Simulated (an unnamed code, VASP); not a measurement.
**One calculation of KBr, two programs**

File INCAR:

```
PREC = Accurate ; ENCUT = 600
EDIFF = 1E-6 ; ISMEAR = 0
SIGMA = 0.02 ; LREAL = False
LASPH = True ; NELM = 60
ALGO = Normal ; ISIF = 3
LWAVE = False ; LCHARG = False
GGA = PS ; IBRION = 2
NSW = 65 ; EDIFFG = -0.01
```

File KPOINTS:

```
regular mesh
0
Gamma
  6 6 3
```

The input POSCAR:

```
KBr
1.0
    4.6310012817      0.0000000000      0.0000000000
   -2.3155006408      4.0105647549      0.0000000000
    0.0000000000      0.0000000000      7.5623572180
K Br
2 2
Direct
    0.0000000000      0.0000000000      0.0000000000
    0.3333333333      0.6666666667      0.5000000000
    0.6666666667      0.3333333333      0.2500000000
    0.6666666667      0.3333333333      0.7500000000
```

Input for the unnamed code:

```yaml
crystal:
  lattice:
    - [4.6310012817, 0.0, 0.0]
    - [-2.3155006408, 4.0105647549, 0.0]
    - [0.0, 0.0, 7.562357218]
  atoms:
    - { symbol: K, position: [0.0, 0.0, 0.0] }
    - { symbol: Br, position: [0.6666666667, 0.3333333333, 0.25] }
    - { symbol: K, position: [0.3333333333, 0.6666666667, 0.5] }
    - { symbol: Br, position: [0.6666666667, 0.3333333333, 0.75] }
basis:
  ecutwfc: 420
kpoints:
  mp_grid: { grid: [6, 6, 3] }
hamiltonian:
  xc: pbesol
scf:
  occupations: { method: gaussian, width: 0.02 }
output:
  forces: true
  stress: true
  eigenvalues: true
  populations: true
relax:
  adjacent_minimum: "off"
  f_tol: 0.01
  max_steps: 45
  cell: { stress_tol: 0.05 }
```

Alike in both runs: task relaxation of cell and atoms; functional PBEsol; k mesh 6 × 6 × 3; occupations gaussian, width 0.02 eV; no spin polarisation.

```csv
,VASP,unnamed code
version,VASP 6.6.1,unnamed code
potentials or method,"VASP PAW PBE potentials, release 64 (K_sv, Br)","scalar-relativistic, plane waves, PAW"
plane-wave cutoff (eV),600,420
valence electrons in the cell,32,32
```

```tsv
	VASP	unnamed code	unnamed code less VASP
gap on the k mesh at the Fermi level, each at its own relaxed structure (eV)	3.99	4.00	+0.014
relaxed volume (Å³/atom)	35.46	35.29	-0.166
```

VASP's potentials were made for PBE, not for PBEsol.

Cost of the runs:

- unnamed code: 13 s of wall time on 1 thread of an Arm Neoverse V2, started by `dft run input.yaml --threads 1 --pin off --max-ram 2560MiB --backend cpu --events-out ev --progress --plain --runs-dir out`.

Each run was timed once on a shared host, so it is rough. The unnamed code's time covers its whole relaxation, of 5 steps. The unnamed code was a development build. These times show the scale of the cost.
